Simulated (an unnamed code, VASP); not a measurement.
One calculation of PtSeO, two programs

File POSCAR:

```
PtSeO
1.0
    3.4379092311      0.0000000000      0.0000000000
   -1.7189546155      2.8284508935      0.0000000000
    0.0000000000      0.0000000000     29.2963762120
Pt O Se
1 1 1
Direct
    0.0015104757      0.0030209515      0.3116745489
    0.3383923819      0.6767847637      0.3453035312
    0.6600971424      0.3201942848      0.2646376108
```

Contents of INCAR.step1:

```
SYSTEM = PtSeO
PREC     = Accurate       ! precision mode
ENCUT    = 520            ! plane-wave cutoff, eV
ISMEAR   = 0              ! smearing method
SIGMA    = 0.01           ! smearing width, eV
LREAL    = .False.        ! projectors in reciprocal space
LASPH    = .True.         ! aspherical terms in the spheres
NELM     = 100            ! most SCF steps
LDIPOL   = .True.       
IDIPOL   = 3            
DIPOL    = 0.5 0.5 0.307
NBANDS   = 18             ! bands
GGA      = PE             ! functional
ALGO     = Normal         ! electronic algorithm
EDIFF    = 1E-4           ! SCF threshold, eV
LWAVE    = .True.         ! write WAVECAR
LCHARG   = .False.        ! write CHGCAR
```

Contents of INCAR.step2:

```
SYSTEM = PtSeO
PREC     = Accurate       ! precision mode
ENCUT    = 520            ! plane-wave cutoff, eV
EDIFF    = 1E-6           ! SCF threshold, eV
ISMEAR   = 0              ! smearing method
SIGMA    = 0.01           ! smearing width, eV
LREAL    = .False.        ! projectors in reciprocal space
LASPH    = .True.         ! aspherical terms in the spheres
NELM     = 100            ! most SCF steps
ALGO     = Normal         ! electronic algorithm
ISIF     = 2              ! what is computed and relaxed
LWAVE    = .False.        ! write WAVECAR
LCHARG   = .False.        ! write CHGCAR
LDIPOL   = .True.       
IDIPOL   = 3            
DIPOL    = 0.5 0.5 0.307
METAGGA  = R2SCAN         ! meta-GGA
LMIXTAU  = .True.       
NBANDS   = 18             ! bands
ISTART   = 1
```

KPOINTS

```
Automatic mesh
0
Gamma
  12 12 1
  0 0 0
```

Input for the unnamed code:

```yaml
crystal:
  lattice:
    - [3.4379092311, 0.0, 0.0]
    - [-1.7189546155, 2.8284508935, 0.0]
    - [0.0, 0.0, 29.296376212]
  atoms:
    - { symbol: Pt, position: [0.0015104757, 0.0030209515, 0.3116745489] }
    - { symbol: O, position: [0.3383923819, 0.6767847637, 0.3453035312] }
    - { symbol: Se, position: [0.6600971424, 0.3201942848, 0.2646376108] }
  periodic: [true, true, false]
kpoints:
  mp_grid: { grid: [12, 12, 1] }
  band_path:
    path:
      - [0.0, 0.0, 0.0]
      - [0.5, 0.0, 0.0]
      - [0.3333333333, 0.3333333333, 0.0]
      - [-0.114583, 0.25, 0.0]
    npoints: 1
hamiltonian:
  xc: r2scan
scf:
  occupations: { method: fixed }
  n_extra_bands: 4
output:
  forces: true
  stress: true
  eigenvalues: true
  write_density: true
  write_potential: true
  elf: true
  volumetric_format: npy
```

Change from the starting cell: uniaxial_y strain -5.0%.

Alike in both runs: task single point; functional r2SCAN; k mesh 12 × 12 × 1; no spin polarisation.

```csv
,VASP,unnamed code
version,VASP 6.6.1,unnamed code
potentials or method,"VASP PAW PBE potentials, release 64 (Pt, O, Se)","plane waves, PAW"
plane-wave cutoff (eV),520,500
occupations,"gaussian, width 0.01 eV",fixed
valence electrons in the cell,22,40
```

|  | VASP | unnamed code | unnamed code less VASP |
| --- | --- | --- | --- |
| gap on the k mesh at the Fermi level (eV) | 0.87 | 0.89 | +0.022 |
| rms of the force components (eV/Å) | 0.026 | 0.001 | -0.0256 |

VASP's potentials were made for PBE, not for r2SCAN. Atom by atom the forces differ by 0.027 eV/Å (rms over components). VASP's potentials hold 22 valence electrons a cell and the unnamed code's 40, so a difference there can come from the potentials and not from the codes. The unnamed code's warnings: xc potential rough in thin density.

Neither program's run includes spin-orbit coupling.

How long it took:

- unnamed code: 18 s of wall time on 4 threads of an AMD EPYC 7R43 (Zen 3), started by `dft run input.yaml --threads 4 --pin off --max-ram 5529MiB --backend cpu --events-out ev --progress --plain --runs-dir out`.

Each run was timed once on a host shared with other jobs, which can slow it. A time includes anything else that the run computed. The unnamed code was a development build. These times show the scale of the cost.
